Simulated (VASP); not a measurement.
The system is PbS2.

```
Pb S
1.0
     0.00000    3.36521    3.36521
     3.36521    0.00000    3.36521
     3.36521    3.36521    0.00000
Pb S
1 2
Direct
  0.00000 0.00000 0.00000
  0.25000 0.25000 0.25000
  0.75000 0.75000 0.75000
```

Base run:

- Program: VASP 6.6.1
- Functional: r2SCAN
- Potentials or basis: VASP PAW PBE potentials, release 64 (Pb_d, S)
- Cutoff: 550 eV
- k mesh: 6 × 6 × 6
- Occupations: fermi-dirac, width 0.02 eV
- Spin: no spin polarisation

Its results: band gap on the k mesh zero (bands 13 and 14 overlap by 1.32 eV); pressure 0.1 GPa.

Problem. The run is repeated on the same cell with these changes: functional from r2SCAN to LDA; potentials or basis from VASP PAW PBE potentials, release 64 (Pb_d, S) to VASP PAW LDA potentials, release 64 (Pb_d, S); cutoff from 550 eV to 500 eV. What comes out?

Solution. Band gap on the k mesh zero (bands 13 and 14 overlap by 1.33 eV); pressure -3.1 GPa.

Caveats: the structure was generated, so it needn't be the stable form of PbS2; spin-orbit coupling is left out, which moves the levels of the heavy elements; the PAW data sets were made with another functional, which shifts forces and pressure a little (at least some runs); the cell stands under tension (at least some runs).

Wall times with 3 atoms in the input: LDA single point, 10 s on one MPI rank of Intel Xeon 8481C; r2SCAN single point, 2 min on one MPI rank of Intel Xeon (Emerald Rapids). Launch command: `mpirun -np 1 vasp_std > vasp.out`. This isn't a like-for-like benchmark. The hosts were shared with other jobs.
